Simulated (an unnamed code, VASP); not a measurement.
**Two plane-wave programs on CuI**

```
Cu I
1.0
     0.00000    2.86209    2.86209
     2.86209    0.00000    2.86209
     2.86209    2.86209    0.00000
Cu I
1 1
Direct
  0.04941 0.00000 0.00000
  0.50000 0.50000 0.50000
```

Change from the starting cell: all Cu atoms moved -0.200 Å, as atom 1 towards its neighbour atom 1 (Cu) at 4.048 Å.

Alike in both runs: task single point; functional PBE; k mesh 14 × 14 × 14; occupations gaussian, width 0.15 eV; no spin polarisation.

```csv
,VASP,unnamed code
version,VASP 6.6.1,unnamed code
potentials or method,"VASP PAW PBE potentials, release 64 (Cu, I), cutoff 520 eV","scalar-relativistic, plane waves, PAW"
valence electrons in the cell,18,36
```

|  | VASP | unnamed code | unnamed code less VASP |
| --- | --- | --- | --- |
| gap on the k mesh at the Fermi level (eV) | none | none | - |
| pressure (GPa) | 0.9 | 0.8 | -0.01 |
| traceless stress, the component that is largest in VASP (GPa) | -0.58 | -0.58 | 0.000 |
| rms of the force components (eV/Å) | 0.018 | 0.018 | -0.0001 |

Atom by atom the forces differ by 0.000 eV/Å (rms over components). A gap of «none» marks a metal or a gap that the smearing closes. The functional is the same, so the differences come from potentials, cutoffs and numerics. VASP's potentials hold 18 valence electrons a cell and the unnamed code's 36, so a difference there can come from the potentials and not from the codes.

Neither program's run includes spin-orbit coupling.
